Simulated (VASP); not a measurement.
# TlHg3S2 (P-4m2) in VASP: single point with PBE

Aim: the single point of TlHg3S2 with PBE.

All numbers are computed with VASP 6.6.1; they aren't measurements. Logs are shortened: lines on timing, memory, paths and dates and some standing lists are left out, and cuts for length are marked.

### 1 The cell of the first run

The structure is tetragonal, space group P-4m2 (No. 115). Conventional cell: a = 4.201 Å, b = 4.201 Å, c = 9.257 Å, α = 90.00°, β = 90.00°, γ = 90.00°. Within 4.0 Å of Tl (site symmetry -4m2) lie 4 Hg at 3.01 Å and 4 S at 3.63 Å. Within 3.5 Å of Hg (site symmetry -4m2) lie 4 S at 2.68 Å and 4 Hg at 3.24 Å. Within 4.3 Å of Hg (site symmetry 2mm) lie 2 Tl at 3.01 Å and 5 S at 3.08 to 4.14 Å and 6 Hg at 3.24 to 4.20 Å. S (site symmetry 2mm) has 6 Hg at 2.68 to 3.08 Å and 2 Tl at 3.63 Å within 3.7 Å.

### 2 Single point, PBE

INCAR

```
SYSTEM = TlHg3S2
PREC = Accurate ; ENCUT = 500
EDIFF = 1E-6 ; ISMEAR = 0
SIGMA = 0.15 ; LREAL = .False.
LASPH = .True. ; NELM = 120
ALGO = Normal ; ISIF = 2
LWAVE = .False. ; LCHARG = .True.
GGA = PE ; LELF = .True.
LVHAR = .True. ; NBANDS = 40
GGA_COMPAT = .False.
```

KPOINTS

```
Automatic mesh
0
Gamma
  3 3 2
  0 0 0
```

POSCAR

```
TlHg3S2
1.0
    4.2012054480      0.0000000000      0.0000000000
    0.0000000000      4.2012054480      0.0000000000
    0.0000000000      0.0000000000      9.2568406072
Tl Hg S
1 3 2
Direct
    0.5000000000      0.5000000000      0.5000000000
    0.0000000000      0.0000000000      0.0000000000
    0.5000000000      0.0000000000      0.2668051767
    0.0000000000      0.5000000000      0.7331948233
    0.5000000000      0.0000000000      0.8197739477
    0.0000000000      0.5000000000      0.1802260523
```

Potentials or basis: VASP PAW PBE potentials, release 64 (Tl_d, Hg, S).

Started as:

```sh
> cat potpaw_PBE.64/Tl_d/POTCAR potpaw_PBE.64/Hg/POTCAR potpaw_PBE.64/S/POTCAR > POTCAR
> mpirun -np 1 vasp_std > vasp.out
```

OUTCAR:

```text
SYSTEM = TlHg3S2
   PREC = Accurate
   ENCUT = 500
   EDIFF = 1E-6
   ISMEAR = 0
   LREAL = .False.
   LASPH = .True.
   NELM = 120
   ISIF = 2
   GGA = PE

 ion  position               nearest neighbor table
   1  0.500  0.500  0.500-   3 3.01   4 3.01   3 3.01   4 3.01
   2  0.000  0.000  0.000-   5 2.68   6 2.68   6 2.68   5 2.68   4 3.24   3 3.24   3 3.24   4 3.24

   3  0.500  0.000  0.267-   1 3.01   1 3.01   6 3.08   6 3.08   6 3.08   6 3.08   2 3.24   2 3.24

   4  0.000  0.500  0.733-   1 3.01   1 3.01   5 3.08   5 3.08   5 3.08   5 3.08   2 3.24   2 3.24

   5  0.500  0.000  0.820-   2 2.68   2 2.68   4 3.08   4 3.08   4 3.08   4 3.08
   6  0.000  0.500  0.180-   2 2.68   2 2.68   3 3.08   3 3.08   3 3.08   3 3.08

  LATTYP: Found a simple tetragonal cell.
 ALAT       =     4.2012054480
 C/A-ratio  =     2.2033772739

  Lattice vectors:

 A1 = (   4.2012054480,   0.0000000000,   0.0000000000)
 A2 = (   0.0000000000,   4.2012054480,   0.0000000000)
 A3 = (   0.0000000000,   0.0000000000,   9.2568406072)

Analysis of symmetry for initial positions (statically):
=====================================================================
 Subroutine PRICEL returns:
 Original cell was already a primitive cell.

 Routine SETGRP: Setting up the symmetry group for a
 simple tetragonal supercell.

 Subroutine GETGRP returns: Found  8 space group operations
 (whereof  8 operations were pure point group operations)
 out of a pool of 16 trial point group operations.

The static configuration has the point symmetry D_2d.

Analysis of symmetry for dynamics (positions and initial velocities):
=====================================================================
 Subroutine PRICEL returns:
 Original cell was already a primitive cell.

 Routine SETGRP: Setting up the symmetry group for a
 simple tetragonal supercell.

 Subroutine GETGRP returns: Found  8 space group operations
 (whereof  8 operations were pure point group operations)
 out of a pool of 16 trial point group operations.

The dynamic configuration has the point symmetry D_2d.

 Subroutine INISYM returns: Found  8 space group operations
 (whereof  8 operations are pure point group operations),
 and found     1 'primitive' translations

----------------------------------------------------------------------------------------

                                     Primitive cell

  volume of cell :     163.3844

  direct lattice vectors                    reciprocal lattice vectors
     4.201205448  0.000000000  0.000000000     0.238026922  0.000000000  0.000000000
     0.000000000  4.201205448  0.000000000     0.000000000  0.238026922  0.000000000
     0.000000000  0.000000000  9.256840607     0.000000000  0.000000000  0.108028219

  length of vectors
     4.201205448  4.201205448  9.256840607     0.238026922  0.238026922  0.108028219

  position of ions in fractional coordinates (direct lattice)
     0.500000000  0.500000000  0.500000000
     0.000000000  0.000000000  0.000000000
     0.500000000  0.000000000  0.266805177
     0.000000000  0.500000000  0.733194823
     0.500000000  0.000000000  0.819773948
     0.000000000  0.500000000  0.180226052

  ion indices of the primitive-cell ions
   primitive index   ion index
                 1           1
                 2           2
                 3           3
                 4           4
                 5           5
                 6           6

----------------------------------------------------------------------------------------

 KPOINTS: Automatic mesh

Automatic generation of k-mesh.
 Grid dimensions read from file:
 generate k-points for:    3    3    2

 Generating k-lattice:

  Cartesian coordinates                     Fractional coordinates (reciprocal lattice)
     0.079342307  0.000000000  0.000000000     0.333333333  0.000000000  0.000000000
     0.000000000  0.079342307  0.000000000     0.000000000  0.333333333  0.000000000
     0.000000000  0.000000000  0.054014109     0.000000000  0.000000000  0.500000000

  Length of vectors
     0.079342307  0.079342307  0.054014109

  Shift w.r.t. Gamma in fractional coordinates (k-lattice)
     0.000000000  0.000000000  0.000000000

 Subroutine IBZKPT returns following result:
 ===========================================

 Found      6 irreducible k-points:

 Following reciprocal coordinates:
            Coordinates               Weight
  0.000000  0.000000  0.000000      1.000000
  0.333333  0.000000  0.000000      4.000000
  0.333333  0.333333  0.000000      4.000000
  0.000000  0.000000  0.500000      1.000000
  0.333333  0.000000  0.500000      4.000000
  0.333333  0.333333  0.500000      4.000000
   k-points           NKPTS =      6   k-points in BZ     NKDIM =      6   number of bands    NBANDS=     40
   number of dos      NEDOS =    301   number of ions     NIONS =      6
   total plane-waves  NPLWV =  71680
   dimension x,y,z NGX =    32 NGY =   32 NGZ =   70
   dimension x,y,z NGXF=    64 NGYF=   64 NGZF=  140
   ions per type =               1   3   2
   NGX,Y,Z   is equivalent  to a cutoff of  12.66, 12.66, 12.57 a.u.
   NGXF,Y,Z  is equivalent  to a cutoff of  25.33, 25.33, 25.14 a.u.
 SYSTEM =  TlHg3S2
   PREC   = accura    normal or accurate (medium, high low for compatibility)
   ISTART =      0    job   : 0-new  1-cont  2-samecut
   ICHARG =      2    charge: 1-file 2-atom 10-const
   ISPIN  =      1    spin polarized calculation?
   LNONCOLLINEAR =      F non collinear calculations
   LSORBIT =      F    spin-orbit coupling
   LASPH  =      T    aspherical Exc in radial PAW
   ENCUT  =  500.0 eV  36.75 Ry    6.06 a.u.   7.66  7.66 16.88*2*pi/ulx,y,z
   NELM   =    120;   NELMIN=  2; NELMDL= -5     # of ELM steps
   EDIFF  = 0.1E-05   stopping-criterion for ELM
   LREAL  =      F    real-space projection
   EDIFFG = 0.1E-04   stopping-criterion for IOM
   NSW    =      0    number of steps for IOM
   IBRION =     -1    ionic relax: 0-MD 1-quasi-New 2-CG
   NFREE  =      0    steps in history (QN), initial steepest desc. (CG)
   ISIF   =      2    stress and relaxation
   ISYM   =      2    0-nonsym 1-usesym 2-fastsym
   POTIM  = 0.5000    time-step for ionic-motion
   TEBEG  =    0.0;   TEEND  =   0.0 temperature during run
   PSTRESS=    0.0 pullay stress
   NELECT =      61.0000    total number of electrons
   NUPDOWN=      -1.0000    fix difference up-down
   EMIN   =  10.00;   EMAX   =-10.00  energy-range for DOS
   EFERMI =   0.00;   METHOD = LEGACY
   ISMEAR =     0;   SIGMA  =   0.15  broadening in eV -4-tet -1-fermi 0-gaus
   EFERMI_NEDOS =   21; number of points for ismear=-14 and -15
   IALGO  =     38    algorithm
   IMIX   =      4    mixing-type and parameters
     AMIX     =   0.40;   BMIX     =  1.00
     AMIX_MAG =   1.60;   BMIX_MAG =  1.00
  volume/ion in A,a.u.               =      27.23       183.76
  Fermi-wavevector in a.u.,A,eV,Ry     =   1.178821  2.227649 18.906917  1.389619
  Thomas-Fermi vector in A             =   2.315143
   LORBIT       =      0    0 simple, 1 ext, 2 COOP (PROOUT), +10 PAW based schemes
   GGA     = PE    functional components
   LHFCALC =     F    Hartree Fock is set to
   AEXX    =    0.0000 exact exchange contribution
   IVDW    =     0    specifies the selected vdW correction
   LEPSILON=     F    determine dielectric tensor
   LRPA    =     F    only Hartree local field effects (RPA)
 non-spin polarized calculation
 Gauss-broadening in eV      SIGMA  =   0.15
  energy-cutoff  :      500.00
  volume of cell :      163.38
 maximum number of plane-waves:      4177
 NGX is ok and might be reduce to    30

 number of electron      61.0000005 magnetization

 Free energy of the ion-electron system (eV)
  ---------------------------------------------------
  ext. energy  EPLUGINS =         0.00000000
  ---------------------------------------------------
  free energy    TOTEN  =       -10.56420798 eV

  energy without entropy =      -10.54410286  energy(sigma->0) =      -10.55415542

 E-fermi :   1.9264     XC(G=0):  -9.4214

 val. band max:        1.8327561731   @ k =   0.3333   0.3333   0.5000
 cond. band min:       2.5462831146   @ k =   0.3333   0.0000   0.5000
 fundamental gap:      0.7135269415
 Fermi energy:         1.9264246995

 k-point     1 :       0.0000    0.0000    0.0000
  band No.  band energies     occupation
      1     -10.0514      2.00000
      2      -9.7085      2.00000
      3      -8.7405      2.00000
      4      -8.6788      2.00000
      5      -8.6788      2.00000
      6      -8.6588      2.00000
[... 32 lines left out ...]
     39       9.0736      0.00000
     40       9.3648      0.00000

 k-point     2 :       0.3333    0.0000    0.0000
  band No.  band energies     occupation
      1      -9.7721      2.00000
      2      -9.5904      2.00000
      3      -8.7052      2.00000
      4      -8.6911      2.00000
      5      -8.6773      2.00000
      6      -8.6174      2.00000
[... 32 lines left out ...]
     39       8.7273      0.00000
     40       9.5516      0.00000

 k-point     3 :       0.3333    0.3333    0.0000
  band No.  band energies     occupation
      1      -9.6127      2.00000
      2      -9.5342      2.00000
      3      -8.6930      2.00000
      4      -8.6829      2.00000
      5      -8.6383      2.00000
      6      -8.6205      2.00000
[... 32 lines left out ...]
     39       8.7366      0.00000
     40       9.6676      0.00000

 k-point     4 :       0.0000    0.0000    0.5000
  band No.  band energies     occupation
      1     -10.0213      2.00000
      2      -9.7468      2.00000
      3      -8.7417      2.00000
      4      -8.6788      2.00000
      5      -8.6788      2.00000
      6      -8.6516      2.00000
[... 32 lines left out ...]
     39       8.9665      0.00000
     40       8.9665      0.00000

 k-point     5 :       0.3333    0.0000    0.5000
  band No.  band energies     occupation
      1      -9.7626      2.00000
      2      -9.6016      2.00000
      3      -8.7048      2.00000
      4      -8.6899      2.00000
      5      -8.6772      2.00000
      6      -8.6159      2.00000
[... 32 lines left out ...]
     39       8.5897      0.00000
     40       9.5737      0.00000

 k-point     6 :       0.3333    0.3333    0.5000
  band No.  band energies     occupation
      1      -9.6127      2.00000
      2      -9.5348      2.00000
      3      -8.6901      2.00000
      4      -8.6840      2.00000
      5      -8.6383      2.00000
      6      -8.6199      2.00000
[... 32 lines left out ...]
     39       9.0869      0.00000
     40       9.4284      0.00000

------------------------ aborting loop because EDIFF is reached ----------------------------------------

  FORCE on cell =-STRESS in cart. coord.  units (eV):
  Direction    XX          YY          ZZ          XY          YZ          ZX
  --------------------------------------------------------------------------------------
  -------------------------------------------------------------------------------------
  Total        0.0352698      0.0352698      0.5269018      0.0000000     -0.0000000      0.0000000
  in kB        0.3458616      0.3458616      5.1668946      0.0000000     -0.0000000      0.0000000
  external PRESSURE =       1.9528726 kB  Pullay stress =       0.0000000 kB

 VOLUME and BASIS-vectors are now :
 -----------------------------------------------------------------------------
  energy-cutoff  :      500.00
  volume of cell :      163.38
      direct lattice vectors                 reciprocal lattice vectors
     4.201205448  0.000000000  0.000000000     0.238026922  0.000000000  0.000000000
     0.000000000  4.201205448  0.000000000     0.000000000  0.238026922  0.000000000
     0.000000000  0.000000000  9.256840607     0.000000000  0.000000000  0.108028219

 POSITION                                       TOTAL-FORCE (eV/Angst)
 -----------------------------------------------------------------------------------
      2.10060      2.10060      4.62842         0.000000     -0.000000      0.000000
      0.00000      0.00000      0.00000        -0.000000      0.000000      0.000000
      2.10060      0.00000      2.46977         0.000000      0.000000      0.010863
      0.00000      2.10060      6.78707         0.000000      0.000000     -0.010863
      2.10060      0.00000      7.58852         0.000000      0.000000      0.012895
      0.00000      2.10060      1.66832         0.000000      0.000000     -0.012895
 -----------------------------------------------------------------------------------
    total drift:                                0.000000      0.000000     -0.000000

  FREE ENERGIE OF THE ION-ELECTRON SYSTEM (eV)
  ---------------------------------------------------
  free  energy   TOTEN  =       -10.5642079794 eV

  energy  without entropy=      -10.5441028586  energy(sigma->0) =      -10.55415542
```

Wall time 47 s (1 thread of Intel Xeon (Emerald Rapids), shared host); peak memory 0.26 GiB.

What came out:

| Quantity | Value |
| --- | --- |
| Free energy | -10.5642 eV |
| Pressure | 0.2 GPa |
| Largest force | 0.013 eV/Å |
| Band gap on the k mesh | zero (an odd number of electrons rules out a gap without spin polarisation) |

Forces on the atoms (eV/Å):
```
Tl   0.000  0.000  0.000
Hg   0.000  0.000  0.000
Hg   0.000  0.000  0.011
Hg   0.000  0.000 -0.011
S    0.000  0.000  0.013
S    0.000  0.000 -0.013
```

Caveat: the k points lie up to 0.50 Å⁻¹ apart, too coarse for converged energies and pressures of a metal; spin-orbit coupling is left out, which moves the levels of the heavy elements.

The gap in the log of VASP goes by the Fermi energy; the results here count the filled bands.